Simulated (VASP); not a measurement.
# Ti (P6_3/mmc) in VASP: single point with r2SCAN

Aim: the single point of Ti with r2SCAN.

All numbers are computed with VASP 6.6.1; they aren't measurements. Logs are shortened: lines on timing, memory, paths and dates and some standing lists are left out, and cuts for length are marked.

**1. The cell of the first run**

Symmetry: P6_3/mmc, No. 194, hexagonal system. The conventional cell has a = 2.950 Å, b = 2.950 Å, c = 4.686 Å, α = 90.00°, β = 90.00°, γ = 120.00°. Ti (site symmetry -6m2) has 12 Ti at 2.90 to 2.95 Å within 3.8 Å.

**2. Single point, r2SCAN**

POSCAR

```
Ti
1.0
    2.9499978600      0.0000000000      0.0000000000
   -1.4749989300      2.5547730900      0.0000000000
    0.0000000000      0.0000000000      4.6860000000
Ti
2
Direct
    0.3333333300      0.6666666700      0.2500000000
    0.6666666700      0.3333333300      0.7500000000
```

INCAR.step1

```
PREC = Accurate ; ENCUT = 550
ISMEAR = -1 ; SIGMA = 0.1
LREAL = False ; LASPH = True
NELM = 120 ; NBANDS = 19
GGA = PE ; ALGO = Normal
EDIFF = 1E-5 ; LWAVE = True
LCHARG = False ; GGA_COMPAT = False
```

INCAR.step2

```
PREC = Accurate ; ENCUT = 550
EDIFF = 1E-6 ; ISMEAR = -1
SIGMA = 0.1 ; LREAL = False
LASPH = True ; NELM = 120
ALGO = Normal ; ISIF = 2
LWAVE = False ; LCHARG = False
METAGGA = R2SCAN ; LMIXTAU = True
NBANDS = 19 ; ISTART = 1
GGA_COMPAT = False
```

KPOINTS

```
regular mesh
0
Gamma
  11 11 6
```

Potentials or basis: VASP PAW PBE potentials, release 64 (Ti_sv).

Started as:

```console
$ cat potpaw_PBE.64/Ti_sv/POTCAR > POTCAR
$ cp INCAR.step1 INCAR
$ mpirun -np 1 vasp_std > vasp.out
$ cp INCAR.step2 INCAR
$ mpirun -np 1 vasp_std > vasp.out
```

OUTCAR:

```text
PREC = Accurate
   ENCUT = 550
   EDIFF = 1E-6
   ISMEAR = -1
   LREAL = False
   LASPH = True
   NELM = 120
   ISIF = 2
   METAGGA = R2SCAN
   ISTART = 1

 ion  position               nearest neighbor table
   1  0.333  0.667  0.250-   2 2.90   2 2.90   2 2.90   2 2.90   2 2.90   2 2.90
   2  0.667  0.333  0.750-   1 2.90   1 2.90   1 2.90   1 2.90   1 2.90   1 2.90

  LATTYP: Found a hexagonal cell.
 ALAT       =     2.9499978600
 C/A-ratio  =     1.5884757286

  Lattice vectors:

 A1 = (   2.9499978600,   0.0000000000,   0.0000000000)
 A2 = (  -1.4749989300,   2.5547730900,   0.0000000000)
 A3 = (   0.0000000000,   0.0000000000,   4.6860000000)

Analysis of symmetry for initial positions (statically):
=====================================================================
 Subroutine PRICEL returns:
 Original cell was already a primitive cell.

 Routine SETGRP: Setting up the symmetry group for a
 hexagonal supercell.

 Subroutine GETGRP returns: Found 24 space group operations
 (whereof 12 operations were pure point group operations)
 out of a pool of 24 trial point group operations.

The static configuration has the point symmetry D_3d.
 The point group associated with its full space group is D_6h.

Analysis of symmetry for dynamics (positions and initial velocities):
=====================================================================
 Subroutine PRICEL returns:
 Original cell was already a primitive cell.

 Routine SETGRP: Setting up the symmetry group for a
 hexagonal supercell.

 Subroutine GETGRP returns: Found 24 space group operations
 (whereof 12 operations were pure point group operations)
 out of a pool of 24 trial point group operations.

The dynamic configuration has the point symmetry D_3d.
 The point group associated with its full space group is D_6h.

 Subroutine INISYM returns: Found 24 space group operations
 (whereof 12 operations are pure point group operations),
 and found     1 'primitive' translations

----------------------------------------------------------------------------------------

                                     Primitive cell

  volume of cell :      35.3164

  direct lattice vectors                    reciprocal lattice vectors
     2.949997860  0.000000000  0.000000000     0.338983297  0.195712097  0.000000000
    -1.474998930  2.554773090  0.000000000     0.000000000  0.391424195  0.000000000
     0.000000000  0.000000000  4.686000000     0.000000000  0.000000000  0.213401622

  length of vectors
     2.949997860  2.949997862  4.686000000     0.391424195  0.391424195  0.213401622

  position of ions in fractional coordinates (direct lattice)
     0.333333330  0.666666670  0.250000000
     0.666666670  0.333333330  0.750000000

  ion indices of the primitive-cell ions
   primitive index   ion index
                 1           1
                 2           2

----------------------------------------------------------------------------------------

 KPOINTS: regular mesh

Automatic generation of k-mesh.
 Grid dimensions read from file:
 generate k-points for:   11   11    6

 Generating k-lattice:

  Cartesian coordinates                     Fractional coordinates (reciprocal lattice)
     0.030816663  0.017792009  0.000000000     0.090909091  0.000000000  0.000000000
     0.000000000  0.035584018  0.000000000     0.000000000  0.090909091  0.000000000
     0.000000000  0.000000000  0.035566937     0.000000000  0.000000000  0.166666667

  Length of vectors
     0.035584018  0.035584018  0.035566937

  Shift w.r.t. Gamma in fractional coordinates (k-lattice)
     0.000000000  0.000000000  0.000000000

 Subroutine IBZKPT returns following result:
 ===========================================

 Found     64 irreducible k-points:

 Following reciprocal coordinates:
            Coordinates               Weight
  0.000000  0.000000  0.000000      1.000000
  0.090909  0.000000  0.000000      6.000000
  0.181818  0.000000  0.000000      6.000000
  0.272727  0.000000  0.000000      6.000000
  0.363636  0.000000  0.000000      6.000000
  0.454545  0.000000  0.000000      6.000000
[... 16 lines left out ...]
  0.090909  0.090909  0.166667     12.000000
  0.181818  0.090909  0.166667     24.000000
 [... further k-points ...]
   k-points           NKPTS =     64   k-points in BZ     NKDIM =     64   number of bands    NBANDS=     19
   number of dos      NEDOS =    301   number of ions     NIONS =      2
   total plane-waves  NPLWV =  20736
   dimension x,y,z NGX =    24 NGY =   24 NGZ =   36
   dimension x,y,z NGXF=    48 NGYF=   48 NGZF=   72
   ions per type =               2
   NGX,Y,Z   is equivalent  to a cutoff of  13.53, 13.53, 12.77 a.u.
   NGXF,Y,Z  is equivalent  to a cutoff of  27.05, 27.05, 25.54 a.u.
 SYSTEM =  unknown system
   PREC   = accura    normal or accurate (medium, high low for compatibility)
   ISTART =      1    job   : 0-new  1-cont  2-samecut
   ICHARG =      0    charge: 1-file 2-atom 10-const
   ISPIN  =      1    spin polarized calculation?
   LNONCOLLINEAR =      F non collinear calculations
   LSORBIT =      F    spin-orbit coupling
   LASPH  =      T    aspherical Exc in radial PAW
   ENCUT  =  550.0 eV  40.42 Ry    6.36 a.u.   5.64  5.64  8.96*2*pi/ulx,y,z
   NELM   =    120;   NELMIN=  2; NELMDL=  0     # of ELM steps
   EDIFF  = 0.1E-05   stopping-criterion for ELM
   LREAL  =      F    real-space projection
   EDIFFG = 0.1E-04   stopping-criterion for IOM
   NSW    =      0    number of steps for IOM
   IBRION =     -1    ionic relax: 0-MD 1-quasi-New 2-CG
   NFREE  =      0    steps in history (QN), initial steepest desc. (CG)
   ISIF   =      2    stress and relaxation
   ISYM   =      2    0-nonsym 1-usesym 2-fastsym
   POTIM  = 0.5000    time-step for ionic-motion
   TEBEG  =    0.0;   TEEND  =   0.0 temperature during run
   PSTRESS=    0.0 pullay stress
   NELECT =      24.0000    total number of electrons
   NUPDOWN=      -1.0000    fix difference up-down
   EMIN   =  10.00;   EMAX   =-10.00  energy-range for DOS
   EFERMI =   0.00;   METHOD = LEGACY
   ISMEAR =    -1;   SIGMA  =   0.10  broadening in eV -4-tet -1-fermi 0-gaus
   EFERMI_NEDOS =   21; number of points for ismear=-14 and -15
   IALGO  =     38    algorithm
   IMIX   =      4    mixing-type and parameters
     AMIX     =   0.40;   BMIX     =  1.00
     AMIX_MAG =   1.60;   BMIX_MAG =  1.00
  volume/ion in A,a.u.               =      17.66       119.16
  Fermi-wavevector in a.u.,A,eV,Ry     =   1.439306  2.719894 28.185853  2.071602
  Thomas-Fermi vector in A             =   2.558176
   LORBIT       =      0    0 simple, 1 ext, 2 COOP (PROOUT), +10 PAW based schemes
   METAGGA = R2SCAN    functional components
   LHFCALC =     F    Hartree Fock is set to
   AEXX    =    0.0000 exact exchange contribution
   IVDW    =     0    specifies the selected vdW correction
   LEPSILON=     F    determine dielectric tensor
   LRPA    =     F    only Hartree local field effects (RPA)
 non-spin polarized calculation
  energy-cutoff  :      550.00
  volume of cell :       35.32
 maximum number of plane-waves:      1085
 NGX is ok and might be reduce to    24

 number of electron      24.0000001 magnetization

 Free energy of the ion-electron system (eV)
  ---------------------------------------------------
  ext. energy  EPLUGINS =         0.00000000
  ---------------------------------------------------
  free energy    TOTEN  =       -25.92854131 eV

  energy without entropy =      -25.86120789  energy(sigma->0) =      -25.89487460

 E-fermi :   8.2029     XC(G=0): -12.3121

 val. band max:        8.1624980218   @ k =   0.1818   0.0000   0.0000
 cond. band min:       8.2090676902   @ k =   0.3636   0.1818   0.5000
 fundamental gap:      0.0465696684
 Fermi energy:         8.2028978886

 k-point     1 :       0.0000    0.0000    0.0000
  band No.  band energies     occupation
      1     -51.0422      2.00000
      2     -50.9094      2.00000
      3     -26.5772      2.00000
      4     -25.9491      2.00000
      5     -25.9491      2.00000
      6     -25.8824      2.00000
[... 11 lines left out ...]
     18      10.0356      0.00000
     19      11.5463      0.00000

 k-point     2 :       0.0909    0.0000    0.0000
  band No.  band energies     occupation
      1     -51.0343      2.00000
      2     -50.9062      2.00000
      3     -26.5592      2.00000
      4     -25.9858      2.00000
      5     -25.9612      2.00000
      6     -25.8910      2.00000
[... 11 lines left out ...]
     18       9.9048      0.00000
     19      11.6143      0.00000

 k-point     3 :       0.1818    0.0000    0.0000
  band No.  band energies     occupation
      1     -51.0123      2.00000
      2     -50.8981      2.00000
      3     -26.5084      2.00000
      4     -26.0854      2.00000
      5     -25.9927      2.00000
      6     -25.9909      2.00000
[... 11 lines left out ...]
     18      10.1567      0.00000
     19      11.7476      0.00000

 k-point     4 :       0.2727    0.0000    0.0000
  band No.  band energies     occupation
      1     -50.9819      2.00000
      2     -50.8889      2.00000
      3     -26.4338      2.00000
      4     -26.2173      2.00000
      5     -26.1167      2.00000
      6     -26.0320      2.00000
[... 11 lines left out ...]
     18      10.7505      0.00000
     19      11.8612      0.00000

 k-point     5 :       0.3636    0.0000    0.0000
  band No.  band energies     occupation
      1     -50.9511      2.00000
      2     -50.8833      2.00000
      3     -26.3504      2.00000
      4     -26.3395      2.00000
      5     -26.2280      2.00000
      6     -26.0670      2.00000
[... 11 lines left out ...]
     18      11.3797      0.00000
     19      11.9307      0.00000
[... 334 lines left out ...]
      2     -50.8879      2.00000
      3     -26.4168      2.00000
      4     -26.2850      2.00000
      5     -26.2251      2.00000
      6     -26.0566      2.00000
[... 11 lines left out ...]
     18      11.2409      0.00000
     19      11.8431      0.00000

 k-point    22 :       0.4545    0.0000    0.1667
  band No.  band energies     occupation
      1     -50.9265      2.00000
      2     -50.8861      2.00000
      3     -26.4541      2.00000
      4     -26.3370      2.00000
      5     -26.2166      2.00000
      6     -26.0764      2.00000
[... 11 lines left out ...]
     18      11.9069      0.00000
     19      12.1053      0.00000

 k-point    23 :       0.0909    0.0909    0.1667
  band No.  band energies     occupation
      1     -51.0114      2.00000
      2     -50.9086      2.00000
      3     -26.4897      2.00000
      4     -26.0345      2.00000
      5     -26.0187      2.00000
      6     -25.9707      2.00000
[... 11 lines left out ...]
     18      10.2386      0.00000
     19      11.6606      0.00000

 k-point    24 :       0.1818    0.0909    0.1667
  band No.  band energies     occupation
      1     -50.9863      2.00000
      2     -50.8988      2.00000
      3     -26.4432      2.00000
      4     -26.1405      2.00000
      5     -26.1112      2.00000
      6     -26.0115      2.00000
[... 11 lines left out ...]
     18      10.6351      0.00000
     19      11.7273      0.00000

 [... further k-points ...]
[... 5 lines left out ...]
  --------------------------------------------------------------------------------------
  -------------------------------------------------------------------------------------
  Total       -0.3374595     -0.3374595     -0.4638644      0.0000000     -0.0000000      0.0000000
  in kB      -15.3093210    -15.3093210    -21.0438565      0.0000000     -0.0000000      0.0000000
  external PRESSURE =     -17.2208329 kB  Pullay stress =       0.0000000 kB

 VOLUME and BASIS-vectors are now :
 -----------------------------------------------------------------------------
  energy-cutoff  :      550.00
  volume of cell :       35.32
      direct lattice vectors                 reciprocal lattice vectors
     2.949997860  0.000000000  0.000000000     0.338983297  0.195712097  0.000000000
    -1.474998930  2.554773090  0.000000000     0.000000000  0.391424195  0.000000000
     0.000000000  0.000000000  4.686000000     0.000000000  0.000000000  0.213401622

 POSITION                                       TOTAL-FORCE (eV/Angst)
 -----------------------------------------------------------------------------------
     -0.00000      1.70318      1.17150         0.000000     -0.000000      0.000000
      1.47500      0.85159      3.51450        -0.000000      0.000000      0.000000
 -----------------------------------------------------------------------------------
    total drift:                               -0.000009      0.000005     -0.000000

  FREE ENERGIE OF THE ION-ELECTRON SYSTEM (eV)
  ---------------------------------------------------
  free  energy   TOTEN  =       -25.9285413063 eV

  energy  without entropy=      -25.8612078941  energy(sigma->0) =      -25.89487460
```

It took 2.1 min on 1 thread of Intel Xeon 8481C, shared host; peak memory 0.18 GiB.

Results:

```
Free energy            : -25.9285 eV
Pressure               : -1.7 GPa
Band gap on the k mesh : zero (bands 12 and 13 overlap by 1.23 eV)
```

Caveat: the PAW data sets were made with another functional, which shifts forces and pressure a little.

The gap in the log of VASP goes by the Fermi energy; the results here count the filled bands.